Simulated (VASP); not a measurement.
# Cu (Pmmm) in VASP: single point with LDA

Aim: the single point of Cu with LDA.

All numbers are computed with VASP 6.6.1; they aren't measurements. Logs are shortened: lines on timing, memory, paths and dates and some standing lists are left out, and cuts for length are marked.

### 1 The cell of the first run

The structure is orthorhombic, space group Pmmm (No. 47). The conventional cell has a = 2.816 Å, b = 3.354 Å, c = 5.404 Å, α = 90.00°, β = 90.00°, γ = 90.00°. Within 3.7 Å of Cu (site symmetry mmm) lie 4 Cu at 2.82 to 3.35 Å.

### 2 Single point, LDA

INCAR

```
PREC = Accurate ; ENCUT = 600
EDIFF = 1E-6 ; ISMEAR = -1
SIGMA = 0.15 ; LREAL = F
LASPH = T ; NELM = 120
ALGO = Normal ; ISIF = 2
LWAVE = F ; LCHARG = F
NBANDS = 12 ; GGA_COMPAT = F
```

KPOINTS

```
regular mesh
0
Gamma
  8 7 5
```

POSCAR

```
Cu
1.0
    2.8164430000      0.0000000000      0.0000000000
    0.0000000000      3.3538930000      0.0000000000
    0.0000000000      0.0000000000      5.4041770000
Cu
1
Direct
    0.5000000000      0.5000000000      0.5000000000
```

Potentials or basis: VASP PAW LDA potentials, release 64 (Cu).

The run is started by

```
$ cat potpaw_LDA.64/Cu/POTCAR > POTCAR
$ mpirun -np 1 vasp_std > vasp.out
```

OUTCAR:

```text
PREC = Accurate
   ENCUT = 600
   EDIFF = 1E-6
   ISMEAR = -1
   LREAL = F
   LASPH = T
   NELM = 120
   ISIF = 2

 ion  position               nearest neighbor table
   1  0.500  0.500  0.500-

  LATTYP: Found a simple orthorhombic cell.
 ALAT       =     2.8164430000
 B/A-ratio  =     1.1908258040
 C/A-ratio  =     1.9187950901

  Lattice vectors:

 A1 = (   2.8164430000,   0.0000000000,   0.0000000000)
 A2 = (   0.0000000000,   3.3538930000,   0.0000000000)
 A3 = (   0.0000000000,   0.0000000000,   5.4041770000)

Analysis of symmetry for initial positions (statically):
=====================================================================
 Subroutine PRICEL returns:
 Original cell was already a primitive cell.

 Routine SETGRP: Setting up the symmetry group for a
 simple orthorhombic supercell.

 Subroutine GETGRP returns: Found  8 space group operations
 (whereof  8 operations were pure point group operations)
 out of a pool of  8 trial point group operations.

The static configuration has the point symmetry D_2h.

Analysis of symmetry for dynamics (positions and initial velocities):
=====================================================================
 Subroutine PRICEL returns:
 Original cell was already a primitive cell.

 Routine SETGRP: Setting up the symmetry group for a
 simple orthorhombic supercell.

 Subroutine GETGRP returns: Found  8 space group operations
 (whereof  8 operations were pure point group operations)
 out of a pool of  8 trial point group operations.

The dynamic configuration has the point symmetry D_2h.

 Subroutine INISYM returns: Found  8 space group operations
 (whereof  8 operations are pure point group operations),
 and found     1 'primitive' translations

----------------------------------------------------------------------------------------

                                     Primitive cell

  volume of cell :      51.0481

  direct lattice vectors                    reciprocal lattice vectors
     2.816443000  0.000000000  0.000000000     0.355057780  0.000000000  0.000000000
     0.000000000  3.353893000  0.000000000     0.000000000  0.298160973  0.000000000
     0.000000000  0.000000000  5.404177000     0.000000000  0.000000000  0.185042052

  length of vectors
     2.816443000  3.353893000  5.404177000     0.355057780  0.298160973  0.185042052

  position of ions in fractional coordinates (direct lattice)
     0.500000000  0.500000000  0.500000000

[... 81 lines left out ...]
   ISIF   =      2    stress and relaxation
   ISYM   =      2    0-nonsym 1-usesym 2-fastsym
   POTIM  = 0.5000    time-step for ionic-motion
   TEBEG  =    0.0;   TEEND  =   0.0 temperature during run
   PSTRESS=    0.0 pullay stress
   NELECT =      11.0000    total number of electrons
   NUPDOWN=      -1.0000    fix difference up-down
   EMIN   =  10.00;   EMAX   =-10.00  energy-range for DOS
   EFERMI =   0.00;   METHOD = LEGACY
   ISMEAR =    -1;   SIGMA  =   0.15  broadening in eV -4-tet -1-fermi 0-gaus
   EFERMI_NEDOS =   21; number of points for ismear=-14 and -15
   IALGO  =     38    algorithm
   IMIX   =      4    mixing-type and parameters
     AMIX     =   0.40;   BMIX     =  1.00
     AMIX_MAG =   1.60;   BMIX_MAG =  1.00
  volume/ion in A,a.u.               =      51.05       344.49
  Fermi-wavevector in a.u.,A,eV,Ry     =   0.981475  1.854718 13.106394  0.963293
  Thomas-Fermi vector in A             =   2.112484
   LORBIT       =      0    0 simple, 1 ext, 2 COOP (PROOUT), +10 PAW based schemes
   GGA     = CA    functional components
   LHFCALC =     F    Hartree Fock is set to
   AEXX    =    0.0000 exact exchange contribution
   IVDW    =     0    specifies the selected vdW correction
   LEPSILON=     F    determine dielectric tensor
   LRPA    =     F    only Hartree local field effects (RPA)
 non-spin polarized calculation
  energy-cutoff  :      600.00
  volume of cell :       51.05
 maximum number of plane-waves:      1724
 NGX is ok and might be reduce to    24

 number of electron      10.9999995 magnetization

 Free energy of the ion-electron system (eV)
  ---------------------------------------------------
  ext. energy  EPLUGINS =         0.00000000
  ---------------------------------------------------
  free energy    TOTEN  =        -2.02505755 eV

  energy without entropy =       -1.96837258  energy(sigma->0) =       -1.99671507

 E-fermi :  -2.2143     XC(G=0):  -6.0909

 val. band max:       -2.2162055350   @ k =   0.3750   0.0000   0.2000
 cond. band min:      -2.1777134050   @ k =   0.0000   0.4286   0.4000
 fundamental gap:      0.0384921300
 Fermi energy:        -2.2143095301

 k-point     1 :       0.0000    0.0000    0.0000
  band No.  band energies     occupation
      1      -5.3566      2.00000
      2      -3.8764      1.99997
      3      -3.3562      1.99901
      4      -3.1592      1.99633
      5      -3.0087      1.99003
      6      -2.9901      1.98871
      7       1.0531      0.00000
      8       3.3101      0.00000
      9       7.5655      0.00000
     10      10.5923      0.00000
     11      13.1377      0.00000
     12      14.6432      0.00000
[... 331 lines left out ...]
 k-point    24 :       0.3750    0.0000    0.2000
  band No.  band energies     occupation
      1      -3.6112      1.99982
      2      -3.5386      1.99971
      3      -3.4132      1.99932
      4      -3.1450      1.99597
      5      -3.0960      1.99442
      6      -2.2162      1.00632
      7       2.8240      0.00000
      8       3.0748      0.00000
      9       6.9920      0.00000
     10       8.5260      0.00000
     11      10.4874      0.00000
     12      11.9199      0.00000

 [... further k-points ...]

------------------------ aborting loop because EDIFF is reached ----------------------------------------

  FORCE on cell =-STRESS in cart. coord.  units (eV):
  Direction    XX          YY          ZZ          XY          YZ          ZX
  --------------------------------------------------------------------------------------
  -------------------------------------------------------------------------------------
  Total       -3.1247114     -2.2673015     -0.1341742     -0.0000000      0.0000000      0.0000000
  in kB      -98.0710345    -71.1606853     -4.2111426     -0.0000000      0.0000000      0.0000000
  external PRESSURE =     -57.8142875 kB  Pullay stress =       0.0000000 kB

 VOLUME and BASIS-vectors are now :
 -----------------------------------------------------------------------------
  energy-cutoff  :      600.00
  volume of cell :       51.05
      direct lattice vectors                 reciprocal lattice vectors
     2.816443000  0.000000000  0.000000000     0.355057780  0.000000000  0.000000000
     0.000000000  3.353893000  0.000000000     0.000000000  0.298160973  0.000000000
     0.000000000  0.000000000  5.404177000     0.000000000  0.000000000  0.185042052

 POSITION                                       TOTAL-FORCE (eV/Angst)
 -----------------------------------------------------------------------------------
      1.40822      1.67695      2.70209         0.000000      0.000000      0.000000
 -----------------------------------------------------------------------------------
    total drift:                                0.000000      0.000000     -0.000000

  FREE ENERGIE OF THE ION-ELECTRON SYSTEM (eV)
  ---------------------------------------------------
  free  energy   TOTEN  =        -2.0250575508 eV

  energy  without entropy=       -1.9683725818  energy(sigma->0) =       -1.99671507
```

stdout:

```text
POSCAR found type information on POSCAR Cu
 POSCAR found :  1 types and       1 ions
 scaLAPACK will be used
 LDA part: xc-table for (Slater(with rela. corr.)+CA(PZ))
 , standard interpolation
 POSCAR, INCAR and KPOINTS ok, starting setup
 FFT: planning ... GRIDC
 FFT: planning ... GRID_SOFT
 FFT: planning ... GRID
 WAVECAR not read
 entering main loop
```

Run time: 23 s. Hardware: 1 thread of Intel Xeon 8481C, shared host; peak memory 0.17 GiB.

What came out:

* Free energy: -2.0251 eV
* Pressure: -5.8 GPa
* Band gap on the k mesh: zero (an odd number of electrons rules out a gap without spin polarisation)

Levels at points of the mesh, in eV from the Fermi level:
```csv
k point,band 2,band 3,band 4,band 5,band 6,band 7,band 8,band 9,band 10,band 11
"(0.00, 0.00, 0.00)",-1.66,-1.14,-0.94,-0.79,-0.78,3.27,5.52,9.78,12.81,15.35
"(0.50, 0.00, 0.00)",-1.34,-1.26,-0.89,-0.87,2.03,2.30,7.29,9.81,9.99,10.20
```

Caveat: the stress differs along the axes, from -10 to -0 GPa.

The gap in the log of VASP goes by the Fermi energy; the results here count the filled bands.